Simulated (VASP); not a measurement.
The system is Be2Se.

```
Be Se
1.0
     3.60000    0.00000    0.00000
    -1.80000    3.11769    0.00000
     0.00000    0.00000    3.64000
Be Se
2 1
Direct
  0.33333 0.66667 0.30000
  0.66667 0.33333 0.70000
  0.00000 0.00000 0.00000
```

- Program: VASP 6.6.1
- Task: relaxation of cell and atoms
- Functional: PBE
- Potentials or basis: VASP PAW PBE potentials, release 64 (Be, Se)
- Cutoff: 600 eV
- k mesh: 6 × 6 × 5
- Occupations: gaussian, width 0.2 eV
- Spin: no spin polarisation

At the start: pressure 1.4 GPa; volume 13.62 Å³/atom.

Question: How do energy, volume and symmetry change on relaxing?

Answer: Over 9 steps the energy falls by 199.7 meV/atom and the volume is 14.03 Å³/atom (+3.0 %); space group P-3m1 (No. 164, to 0.1 Å) before and after.

The path:
```
step  energy change (eV)  largest force (eV/Å)  pressure (GPa)  volume (Å³)
   1              0.0000                0.8486            1.44        40.85
   2             -0.2940                0.5128           -0.05        41.52
   3             -0.5411                0.4158           -1.95        42.31
   4             -0.5426                0.4997           -2.07        42.37
   5             -0.5777                0.3929            0.90        41.05
   6             -0.5777                0.3905            0.96        41.02
   7             -0.5954                0.1316            0.68        41.41
   8             -0.5983                0.0217            0.56        41.64
   9             -0.5990                0.0149           -0.25        42.10
```

Final structure:
```
Be Se
1.0
     3.36859    0.00000    0.00000
    -1.68429    2.91728    0.00000
     0.00000    0.00000    4.28394
Be Se
2 1
Direct
  0.33333 0.66667 0.31278
  0.66667 0.33333 0.68722
  0.00000 0.00000 0.00000
```

Caveat: a cell axis changed by over 15 % at a fixed basis, so the end point is rough.

Run time: the PBE cell relaxation behind this (3 atoms in its input) took 1.7 min of wall time on one MPI rank of Intel Xeon 8481C. Launch command: `mpirun -np 1 vasp_std > vasp.out`. The host was shared with other jobs.
